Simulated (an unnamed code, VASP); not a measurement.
# BiTe: VASP beside the unnamed code

```
CELL_PARAMETERS angstrom
0.00000 3.13384 3.44722
3.13384 0.00000 3.44722
3.13384 3.13384 0.00000
ATOMIC_POSITIONS crystal
Bi 0.00000 0.00000 0.00000
Te 0.50000 0.50000 0.50000
```

Alike in both runs: task single point; functional r2SCAN; k mesh 14 × 14 × 14; occupations gaussian, width 0.15 eV; no spin polarisation.

|  | VASP | unnamed code |
| --- | --- | --- |
| version | VASP 6.6.1 | unnamed code |
| potentials or method | VASP PAW PBE potentials, release 64 (Bi_d, Te) | scalar-relativistic, plane waves, PAW |
| plane-wave cutoff (eV) | 520 | 500 |
| valence electrons in the cell | 21 | 31 |

The unnamed code gave:

```
gap on the k mesh at the Fermi level (eV)                     : none
pressure (GPa)                                                : 0.8
traceless stress, the component that is largest in VASP (GPa) : -4.49
```

Q: Estimate VASP's values.

A: gap on the k mesh at the Fermi level (eV): none; pressure (GPa): 0.8; traceless stress, the component that is largest in VASP (GPa): -4.50.

VASP's potentials were made for PBE, not for r2SCAN. A gap of «none» marks a metal or a gap that the smearing closes. VASP's potentials hold 21 valence electrons a cell and the unnamed code's 31, so a difference there can come from the potentials and not from the codes.

Spin-orbit coupling is off throughout.

Cost of the runs:

- unnamed code: 43 s of wall time on 1 thread of an Arm Neoverse V1, started by `dft run input.yaml --threads 1 --pin off --max-ram 2560MiB --backend cpu --events-out ev --progress --plain --runs-dir out`.

Each time is that of a single run on a shared host, so it is rough. A time includes anything else that the run computed. The unnamed code was a development build.
